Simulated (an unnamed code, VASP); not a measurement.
AlN: VASP beside the unnamed code

```xyz
4
Lattice="3.0886 0.0000 0.0000 -1.5443 2.6748 0.0000 0.0000 0.0000 4.9431" Properties=species:S:1:pos:R:3 pbc="T T T"
Al    0.0000    1.7832   -0.0049
Al    1.5443    0.8916    2.4667
N     0.0000    1.7832    1.8833
N     1.5443    0.8916    4.3549
```

Alike in both runs: functional LDA; k mesh 12 × 12 × 6; occupations fermi-dirac, width 0.02 eV; no spin polarisation.

The unnamed code relaxed the structure, and its values are those at the end. VASP's run is a single point on that final structure, the one shown.

|  | VASP | unnamed code |
| --- | --- | --- |
| version | VASP 6.6.1 | unnamed code |
| potentials or method | VASP PAW LDA potentials, release 64 (Al, N), cutoff 600 eV | PAW plane waves |
| valence electrons in the cell | 16 | 16 |

The unnamed code gave:

| Property | Result |
| --- | --- |
| gap on the k mesh at the Fermi level (eV) | 4.42 |
| pressure (GPa) | 0.0 |

Problem. Estimate VASP's values.

Solution. gap on the k mesh at the Fermi level (eV): 4.42; pressure (GPa): 0.5.

LDA's correlation is that of Perdew and Zunger in VASP and of Perdew and Wang (1992) in the unnamed code.

How long it took:

- unnamed code: 17 s of wall time on 2 threads of an Arm Neoverse V1, started by `dft run input.yaml --threads 2 --pin off --max-ram 5632MiB --backend cpu --events-out ev --progress --plain --runs-dir out`.

Each run was timed once on a host shared with other jobs, which can slow it. The unnamed code's time covers its whole relaxation, of 8 steps. The unnamed code was a development build. These times show the scale of the cost.
